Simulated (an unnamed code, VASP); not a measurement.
One calculation of MoS2, two programs

Contents of INCAR:

```
PREC = Accurate
ENCUT = 400
EDIFF = 1E-6
ISMEAR = 0
SIGMA = 0.04
LREAL = False
LASPH = True
NELM = 120
ALGO = Normal
ISIF = 2
LWAVE = False
LCHARG = False
LDIPOL = True
IDIPOL = 3
DIPOL = 0.5 0.5 0.376
GGA = PS
IVDW = 13
NBANDS = 20
GGA_COMPAT = False
NELMDL = -8
```

The input KPOINTS:

```
regular mesh
0
Gamma
  12 12 1
```

Contents of POSCAR:

```
MoS2
1.0
    3.1251710999      0.0000000000      0.0000000000
   -1.5625855500      2.7064775637      0.0000000000
    0.0000000000      0.0000000000     24.5200000000
S Mo
2 1
Direct
    0.6666666667      0.3333333333      0.3121924513
    0.6666666667      0.3333333333      0.4395068029
    0.3333333333      0.6666666667      0.3758369243
```

Input for the unnamed code:

```yaml
crystal:
  lattice:
    - [3.1251710999, 0.0, 0.0]
    - [-1.56258555, 2.7064775637, 0.0]
    - [0.0, 0.0, 24.52]
  atoms:
    - { symbol: S, position: [0.6666666667, 0.3333333333, 0.3121924513] }
    - { symbol: Mo, position: [0.3333333333, 0.6666666667, 0.3758369243] }
    - { symbol: S, position: [0.6666666667, 0.3333333333, 0.4395068029] }
basis:
  ecutwfc: 420
kpoints:
  mp_grid: { grid: [12, 12, 1] }
hamiltonian:
  xc: pbesol
  dispersion: d4
  pseudopotentials: { kind: paw, paw: { folder: soft_1 } }
scf:
  occupations: { method: gaussian, width: 0.04 }
  n_extra_bands: 7
  max_iter: 160
output:
  forces: true
  eigenvalues: true
  write_density: true
  write_potential: true
  elf: true
  volumetric_format: npy
efield:
  axis: 3
  dipole_correction: true
```

Alike in both runs: task single point; functional PBEsol; dispersion D4; k mesh 12 × 12 × 1; occupations gaussian, width 0.04 eV; no spin polarisation.

|  | VASP | unnamed code |
| --- | --- | --- |
| version | VASP 6.6.1 | unnamed code |
| potentials or method | VASP PAW PBE potentials, release 64 (S, Mo_sv), cutoff 400 eV | scalar-relativistic, plane waves, PAW |
| valence electrons in the cell | 26 | 26 |

The unnamed code gave:

- gap on the k mesh at the Fermi level (eV): 1.86
- least direct gap on the mesh (eV): 1.86
- rms of the force components (eV/Å): 0.006

Q: What did VASP give for the same quantities?

A: gap on the k mesh at the Fermi level (eV): 1.87; least direct gap on the mesh (eV): 1.87; rms of the force components (eV/Å): 0.006.

VASP's potentials were made for PBE, not for PBEsol, and the unnamed code warns of the same on its side. The unnamed code's warnings: xc potential rough in thin density.

Time and hardware:

- unnamed code: 4 s of wall time on 2 threads of an Intel Xeon Platinum 8488C (Sapphire Rapids), started by `dft run input.yaml --threads 2 --pin off --max-ram 5120MiB --backend cpu --events-out ev --progress --plain --runs-dir out`.

Each run was timed once on a shared host, so it is rough. A run may also have computed things that aren't shown. The unnamed code was a development build.
